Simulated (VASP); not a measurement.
# MoS2 (P3m1) in VASP: a series of runs

Runs on MoS2. Level: PBE+D3(BJ). Tasks: single point.

All numbers are computed with VASP 6.6.1; they aren't measurements. Logs are shortened: lines on timing, memory, paths and dates and some standing lists are left out, and cuts for length are marked.

**1. The cell of the first run**

The structure is trigonal, space group P3m1 (No. 156). Conventional cell: a = 3.153 Å, b = 3.153 Å, c = 19.990 Å, α = 90.00°, β = 90.00°, γ = 120.00°. Within 3.2 Å of Mo (site symmetry 3m) lie 6 S at 2.40 Å and 6 Mo at 3.15 Å. Mo (site symmetry 3m) has 6 S at 2.40 Å and 6 Mo at 3.15 Å within 3.2 Å. Mo (site symmetry 3m) has 6 S at 2.40 Å and 6 Mo at 3.15 Å within 3.2 Å. S (site symmetry 3m) has 3 Mo at 2.40 Å and 7 S at 3.13 to 3.15 Å within 3.2 Å. Within 3.2 Å of S (site symmetry 3m) lie 3 Mo at 2.40 Å and 7 S at 3.13 to 3.15 Å. S (site symmetry 3m) has 3 Mo at 2.40 Å and 7 S at 3.13 to 3.15 Å within 3.2 Å. Within 3.2 Å of S (site symmetry 3m) lie 3 Mo at 2.40 Å and 7 S at 3.13 to 3.15 Å. S (site symmetry 3m) has 3 Mo at 2.40 Å and 7 S at 3.13 to 3.15 Å within 3.2 Å.

**2. Single point, PBE+D3(BJ) (the distance across one plane changed)**

INCAR

```
ALGO     = Normal         # electronic algorithm
EDIFF    = 1E-7           # SCF threshold, eV
ENCUT    = 520            # plane-wave cutoff, eV
GGA      = PE             # functional
ISIF     = 2              # what is computed and relaxed
ISMEAR   = 0              # smearing method
IVDW     = 12             # dispersion correction
LASPH    = T              # aspherical terms in the spheres
LCHARG   = T              # write CHGCAR
LELF     = T              # ELF
LREAL    = F              # projectors in reciprocal space
LVHAR    = T            
LWAVE    = F              # write WAVECAR
NBANDS   = 49             # bands
NELM     = 100            # most SCF steps
PREC     = Accurate       # precision mode
SIGMA    = 0.05           # smearing width, eV
```

KPOINTS

```
k-points
0
Gamma
  10 10 2
```

POSCAR

```
MoS2
1.0
   -1.5764743774     -2.7305337185      0.0000000000
    1.5764743774     -2.7305337185      0.0000000000
    0.0000000000      0.0000000000     19.9896049492
Mo S
3 6
Direct
    1.0000000000      1.0000000000      0.7499872073
    0.3333333333      0.3333333333      0.1500218755
    0.6666666667      0.6666666667      0.4500045414
    1.0000000000      1.0000000000      0.5281876932
    0.3333333333      0.3333333333      0.8281703591
    0.6666666667      0.6666666667      0.2282050273
    1.0000000000      1.0000000000      0.3717447611
    0.3333333333      0.3333333333      0.6717274270
    0.6666666667      0.6666666667      0.0717620952
```

Potentials or basis: VASP PAW PBE potentials, release 64 (Mo_sv, S).

Launch:

```
$ cat potpaw_PBE.64/Mo_sv/POTCAR potpaw_PBE.64/S/POTCAR > POTCAR
$ mpirun -np 1 vasp_std > vasp.out
```

OUTCAR:

```text
EDIFF = 1E-7
   ENCUT = 520
   GGA = PE
   ISIF = 2
   ISMEAR = 0
   IVDW = 12
   LASPH = T
   LREAL = F
   NELM = 100
   PREC = Accurate
 IVDW          = 12

 ion  position               nearest neighbor table
   1  0.000  0.000  0.750-   5 2.40   5 2.40   5 2.40   8 2.40   8 2.40   8 2.40
   2  0.333  0.333  0.150-   6 2.40   6 2.40   6 2.40   9 2.40   9 2.40   9 2.40
   3  0.667  0.667  0.450-   4 2.40   4 2.40   4 2.40   7 2.40   7 2.40   7 2.40
   4  0.000  0.000  0.528-   3 2.40   3 2.40   3 2.40
   5  0.333  0.333  0.828-   1 2.40   1 2.40   1 2.40
   6  0.667  0.667  0.228-   2 2.40   2 2.40   2 2.40
   7  0.000  0.000  0.372-   3 2.40   3 2.40   3 2.40
   8  0.333  0.333  0.672-   1 2.40   1 2.40   1 2.40
   9  0.667  0.667  0.072-   2 2.40   2 2.40   2 2.40

  LATTYP: Found a hexagonal cell.
 ALAT       =     3.1529487548
 C/A-ratio  =     6.3399714057

  Lattice vectors:

 A1 = (  -1.5764743774,   2.7305337185,   0.0000000000)
 A2 = (  -1.5764743774,  -2.7305337185,   0.0000000000)
 A3 = (   0.0000000000,   0.0000000000,  19.9896049492)

Analysis of symmetry for initial positions (statically):
=====================================================================
 Subroutine PRICEL returns:
 Original cell was already a primitive cell.

 Routine SETGRP: Setting up the symmetry group for a
 hexagonal supercell.

 Subroutine GETGRP returns: Found  6 space group operations
 (whereof  6 operations were pure point group operations)
 out of a pool of 24 trial point group operations.

The static configuration has the point symmetry C_3v.

Analysis of symmetry for dynamics (positions and initial velocities):
=====================================================================
 Subroutine PRICEL returns:
 Original cell was already a primitive cell.

 Routine SETGRP: Setting up the symmetry group for a
 hexagonal supercell.

 Subroutine GETGRP returns: Found  6 space group operations
 (whereof  6 operations were pure point group operations)
 out of a pool of 24 trial point group operations.

The dynamic configuration has the point symmetry C_3v.

 Subroutine INISYM returns: Found  6 space group operations
 (whereof  6 operations are pure point group operations),
 and found     1 'primitive' translations

----------------------------------------------------------------------------------------

                                     Primitive cell

  volume of cell :     172.0952

  direct lattice vectors                    reciprocal lattice vectors
    -1.576474377 -2.730533718  0.000000000    -0.317163417 -0.183114384  0.000000000
     1.576474377 -2.730533718  0.000000000     0.317163417 -0.183114384  0.000000000
     0.000000000  0.000000000 19.989604949     0.000000000  0.000000000  0.050026001

  length of vectors
     3.152948755  3.152948755 19.989604949     0.366228768  0.366228768  0.050026001

  position of ions in fractional coordinates (direct lattice)
     0.000000000  0.000000000  0.749987207
     0.333333333  0.333333333  0.150021876
     0.666666667  0.666666667  0.450004541
     0.000000000  0.000000000  0.528187693
     0.333333333  0.333333333  0.828170359
     0.666666667  0.666666667  0.228205027
     0.000000000  0.000000000  0.371744761
     0.333333333  0.333333333  0.671727427
     0.666666667  0.666666667  0.071762095

  ion indices of the primitive-cell ions
   primitive index   ion index
                 1           1
                 2           2
                 3           3
                 4           4
                 5           5
                 6           6
                 7           7
                 8           8
                 9           9

----------------------------------------------------------------------------------------

 KPOINTS: k-points

Automatic generation of k-mesh.
 Grid dimensions read from file:
 generate k-points for:   10   10    2

 Generating k-lattice:

  Cartesian coordinates                     Fractional coordinates (reciprocal lattice)
    -0.031716342 -0.018311438  0.000000000     0.100000000  0.000000000  0.000000000
     0.031716342 -0.018311438  0.000000000     0.000000000  0.100000000  0.000000000
     0.000000000  0.000000000  0.025013001     0.000000000  0.000000000  0.500000000

  Length of vectors
     0.036622877  0.036622877  0.025013001

  Shift w.r.t. Gamma in fractional coordinates (k-lattice)
     0.000000000  0.000000000  0.000000000

 Subroutine IBZKPT returns following result:
 ===========================================

 Found     28 irreducible k-points:

 Following reciprocal coordinates:
            Coordinates               Weight
  0.000000  0.000000  0.000000      1.000000
  0.100000 -0.000000  0.000000      6.000000
  0.200000 -0.000000  0.000000      6.000000
  0.300000 -0.000000  0.000000      6.000000
  0.400000 -0.000000  0.000000      6.000000
  0.500000 -0.000000  0.000000      3.000000
[... 16 lines left out ...]
  0.400000  0.100000  0.500000     12.000000
  0.500000  0.100000  0.500000     12.000000
 [... further k-points ...]
   k-points           NKPTS =     28   k-points in BZ     NKDIM =     28   number of bands    NBANDS=     49
   number of dos      NEDOS =    301   number of ions     NIONS =      9
   total plane-waves  NPLWV =  86400
   dimension x,y,z NGX =    24 NGY =   24 NGZ =  150
   dimension x,y,z NGXF=    48 NGYF=   48 NGZF=  300
   ions per type =               3   6
   NGX,Y,Z   is equivalent  to a cutoff of  12.65, 12.65, 12.47 a.u.
   NGXF,Y,Z  is equivalent  to a cutoff of  25.31, 25.31, 24.95 a.u.
 SYSTEM =  unknown system
   PREC   = accura    normal or accurate (medium, high low for compatibility)
   ISTART =      0    job   : 0-new  1-cont  2-samecut
   ICHARG =      2    charge: 1-file 2-atom 10-const
   ISPIN  =      1    spin polarized calculation?
   LNONCOLLINEAR =      F non collinear calculations
   LSORBIT =      F    spin-orbit coupling
   LASPH  =      T    aspherical Exc in radial PAW
   ENCUT  =  520.0 eV  38.22 Ry    6.18 a.u.   5.86  5.86 37.17*2*pi/ulx,y,z
   NELM   =    100;   NELMIN=  2; NELMDL= -5     # of ELM steps
   EDIFF  = 0.1E-06   stopping-criterion for ELM
   LREAL  =      F    real-space projection
   EDIFFG = 0.1E-05   stopping-criterion for IOM
   NSW    =      0    number of steps for IOM
   IBRION =     -1    ionic relax: 0-MD 1-quasi-New 2-CG
   NFREE  =      0    steps in history (QN), initial steepest desc. (CG)
   ISIF   =      2    stress and relaxation
   ISYM   =      2    0-nonsym 1-usesym 2-fastsym
   POTIM  = 0.5000    time-step for ionic-motion
   TEBEG  =    0.0;   TEEND  =   0.0 temperature during run
   PSTRESS=    0.0 pullay stress
   NELECT =      78.0000    total number of electrons
   NUPDOWN=      -1.0000    fix difference up-down
   EMIN   =  10.00;   EMAX   =-10.00  energy-range for DOS
   EFERMI =   0.00;   METHOD = LEGACY
   ISMEAR =     0;   SIGMA  =   0.05  broadening in eV -4-tet -1-fermi 0-gaus
   EFERMI_NEDOS =   21; number of points for ismear=-14 and -15
   IALGO  =     38    algorithm
   IMIX   =      4    mixing-type and parameters
     AMIX     =   0.40;   BMIX     =  1.00
     AMIX_MAG =   1.60;   BMIX_MAG =  1.00
  volume/ion in A,a.u.               =      19.12       129.04
  Fermi-wavevector in a.u.,A,eV,Ry     =   1.257526  2.376379 21.515851  1.581370
  Thomas-Fermi vector in A             =   2.391180
   LORBIT       =      0    0 simple, 1 ext, 2 COOP (PROOUT), +10 PAW based schemes
   GGA     = PE    functional components
   LHFCALC =     F    Hartree Fock is set to
   AEXX    =    0.0000 exact exchange contribution
   IVDW    =    12    specifies the selected vdW correction
   LEPSILON=     F    determine dielectric tensor
   LRPA    =     F    only Hartree local field effects (RPA)
 non-spin polarized calculation
 Gauss-broadening in eV      SIGMA  =   0.05
  energy-cutoff  :      520.00
  volume of cell :      172.10
 maximum number of plane-waves:      4666
   NGX = 11   NGY = 11   NGZ = 75

 number of electron      78.0000004 magnetization

 Free energy of the ion-electron system (eV)
  ---------------------------------------------------
  ext. energy  EPLUGINS =         0.00000000
  ---------------------------------------------------
  free energy    TOTEN  =       -65.37795743 eV

  energy without entropy =      -65.37795743  energy(sigma->0) =      -65.37795743

 E-fermi :   6.9943     XC(G=0): -10.2280

 val. band max:        6.6688873707   @ k =   0.0000   0.0000   0.5000
 cond. band min:       7.6715826836   @ k =   0.4000   0.2000   0.0000
 fundamental gap:      1.0026953129
 Fermi energy:         6.9942801916

 k-point     1 :       0.0000    0.0000    0.0000
  band No.  band energies     occupation
      1     -54.8912      2.00000
      2     -54.8432      2.00000
      3     -54.7901      2.00000
      4     -29.0544      2.00000
      5     -29.0078      2.00000
      6     -28.9534      2.00000
[... 41 lines left out ...]
     48       9.0632      0.00000
     49       9.1034      0.00000

 k-point     2 :       0.1000   -0.0000    0.0000
  band No.  band energies     occupation
      1     -54.8871      2.00000
      2     -54.8392      2.00000
      3     -54.7861      2.00000
      4     -29.0465      2.00000
      5     -28.9999      2.00000
      6     -28.9455      2.00000
[... 41 lines left out ...]
     48       8.9709      0.00000
     49       9.0210      0.00000

 k-point     3 :       0.2000   -0.0000    0.0000
  band No.  band energies     occupation
      1     -54.8765      2.00000
      2     -54.8286      2.00000
      3     -54.7755      2.00000
      4     -29.0258      2.00000
      5     -28.9792      2.00000
      6     -28.9586      2.00000
[... 1081 lines left out ...]
     48       9.5593      0.00000
     49      10.3230      0.00000

 k-point    24 :       0.5000    0.1000    0.5000
  band No.  band energies     occupation
      1     -54.8486      2.00000
      2     -54.8007      2.00000
      3     -54.7476      2.00000
      4     -29.2020      2.00000
      5     -29.1548      2.00000
      6     -29.1010      2.00000
[... 41 lines left out ...]
     48       9.9315      0.00000
     49      10.2041      0.00000

 [... further k-points ...]

------------------------ aborting loop because EDIFF is reached ----------------------------------------

 Edisp (eV)   -3.68652

 E8    (eV) :    -1.4976

  FORCE on cell =-STRESS in cart. coord.  units (eV):
  Direction    XX          YY          ZZ          XY          YZ          ZX
  --------------------------------------------------------------------------------------
  -------------------------------------------------------------------------------------
  Total      -0.07253    -0.07253    -0.29165     0.00000    -0.00000     0.00000
  in kB      -0.67521    -0.67521    -2.71517     0.00000    -0.00000     0.00000
  external pressure =       -1.36 kB  Pullay stress =        0.00 kB

 VOLUME and BASIS-vectors are now :
 -----------------------------------------------------------------------------
  energy-cutoff  :      520.00
  volume of cell :      172.10
      direct lattice vectors                 reciprocal lattice vectors
    -1.576474377 -2.730533718  0.000000000    -0.317163417 -0.183114384  0.000000000
     1.576474377 -2.730533718  0.000000000     0.317163417 -0.183114384  0.000000000
     0.000000000  0.000000000 19.989604949     0.000000000  0.000000000  0.050026001

 POSITION                                       TOTAL-FORCE (eV/Angst)
 -----------------------------------------------------------------------------------
      0.00000      0.00000     14.99195         0.000000      0.000000     -0.037556
      0.00000     -1.82036      2.99888         0.000000      0.000000      0.017508
      0.00000     -3.64071      8.99541         0.000000     -0.000000      0.006722
      0.00000      0.00000     10.55826        -0.000000      0.000000     -0.019084
      0.00000     -1.82036     16.55480        -0.000000     -0.000000      0.099408
      0.00000     -3.64071      4.56173        -0.000000     -0.000000     -0.001368
      0.00000      0.00000      7.43103        -0.000000      0.000000      0.012602
      0.00000     -1.82036     13.42757        -0.000000      0.000000      0.008511
      0.00000     -3.64071      1.43450        -0.000000      0.000000     -0.086743
 -----------------------------------------------------------------------------------
    total drift:                                0.000000      0.000000     -0.000212

  FREE ENERGIE OF THE ION-ELECTRON SYSTEM (eV)
  ---------------------------------------------------
  free  energy   TOTEN  =       -69.0644779995 eV

  energy  without entropy=      -69.0644779995  energy(sigma->0) =      -69.06447800
```

It took 2.9 min on 1 thread of AMD EPYC 9R45 (Zen 5), shared host; peak memory 0.34 GiB.

What came out:

- Free energy: -69.0645 eV
- Pressure: -0.1 GPa
- Largest force: 0.099 eV/Å
- Band gap on the k mesh: 1.00 eV (least direct gap 1.90 eV)
- Dispersion energy per atom: -0.410 eV

Forces on the atoms (eV/Å):
```
Mo   0.000  0.000 -0.038
Mo   0.000  0.000  0.018
Mo   0.000  0.000  0.007
S    0.000  0.000 -0.019
S    0.000  0.000  0.099
S    0.000  0.000 -0.001
S    0.000  0.000  0.013
S    0.000  0.000  0.009
S    0.000  0.000 -0.087
```

Caveat: the cell differs from its parent crystal (the distance across one plane changed). A k mesh can miss the band edges.

(Part 1 of 2 ends here.)
